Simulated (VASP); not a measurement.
Set up this calculation in VASP 6.6.1, as the native input.

```yaml
Task: single point
Functional: PBE
Potentials_or_basis: VASP PAW PBE potentials, release 64 (Si, C)
Cutoff: 600 eV
k_mesh: 10 × 10 × 10
Occupations: gaussian, width 0.02 eV
Spin: no spin polarisation
Dipole_correction: no
Further_INCAR_settings: ALGO = Normal; EDIFF = 1e-06; NBANDS = 11
```

The structure of SiC lies in POSCAR:

```
SiC
1.0
    0.0000000000      2.1221001957      2.1221001957
    2.1221001957      0.0000000000      2.1221001957
    2.1221001957      2.1221001957      0.0000000000
Si C
1 1
Direct
    0.0000000000      0.0000000000      0.0000000000
    0.2500000000      0.2500000000      0.2500000000
```

The input as run:

INCAR

```
SYSTEM = SiC
PREC     = Accurate       ! precision mode
ENCUT    = 600            ! plane-wave cutoff, eV
EDIFF    = 1E-6           ! SCF threshold, eV
ISMEAR   = 0              ! smearing method
SIGMA    = 0.02           ! smearing width, eV
LREAL    = .False.        ! projectors in reciprocal space
LASPH    = .True.         ! aspherical terms in the spheres
NELM     = 120            ! most SCF steps
ALGO     = Normal         ! electronic algorithm
ISIF     = 2              ! what is computed and relaxed
LWAVE    = .False.        ! write WAVECAR
LCHARG   = .False.        ! write CHGCAR
GGA      = PE             ! functional
NBANDS   = 11             ! bands
GGA_COMPAT= .False.
```

KPOINTS

```
regular mesh
0
Gamma
  10 10 10
  0 0 0
```

Potentials or basis: VASP PAW PBE potentials, release 64 (Si, C).

Run with:

```bash
$ cat potpaw_PBE.64/Si/POTCAR potpaw_PBE.64/C/POTCAR > POTCAR
$ mpirun -np 1 vasp_std > vasp.out
```

It gave:

```yaml
Pressure: 23.8 GPa
Band_gap_on_the_k_mesh: 1.28 eV (least direct gap 4.62 eV)
```

Caveat: the cell stands under pressure.

It took 13 s on 1 thread of Intel Xeon 8481C (shared host), peak memory 0.14 GiB.
